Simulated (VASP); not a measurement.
Input of a VASP 6.6.1 run:

The input INCAR:

```
SYSTEM = Ni
  PREC = Accurate
  ENCUT = 520
  EDIFF = 1E-7
  ISMEAR = -1
  SIGMA = 0.1
  LREAL = .False.
  LASPH = .True.
  NELM = 80
  ALGO = Normal
  ISIF = 2
  LWAVE = .False.
  LCHARG = .True.
  GGA = PS
  LELF = .True.
  LVHAR = .True.
  NBANDS = 22
```

File KPOINTS:

```
regular mesh
0
Gamma
  10 10 15
  0 0 0
```

POSCAR

```
Ni
1.0
    4.0329069315      0.0000000000      0.0000000000
   -2.0164534658      3.4925998538      0.0000000000
    0.0000000000      0.0000000000      2.4254774649
Ni
3
Direct
    1.0000000000      1.0000000000      0.0000000000
    0.3333333333      0.6666666667      0.5000000000
    0.6666666667      0.3333333333      0.5000000000
```

Potentials or basis: VASP PAW PBE potentials, release 64 (Ni).

Run with:

```bash
$ cat potpaw_PBE.64/Ni/POTCAR > POTCAR
$ mpirun -np 1 vasp_std > vasp.out
```

(1) Predict the pressure.

(2) Predict the band gap on the k mesh.

Results:

(1) -14.0 GPa.

(2) zero (band 15 reaches 8.77 eV, above the bottom of band 16 at 8.24 eV).

Caveat: the PAW data sets were made with another functional, which shifts forces and pressure a little; the run has no spin polarisation.

Cost: the PBEsol single point behind this (3 atoms in its input) needed 78 s (wall time) on one MPI rank of Intel Xeon Platinum 8259CL (Skylake/Cascade Lake). The host was shared, so the time is rough.
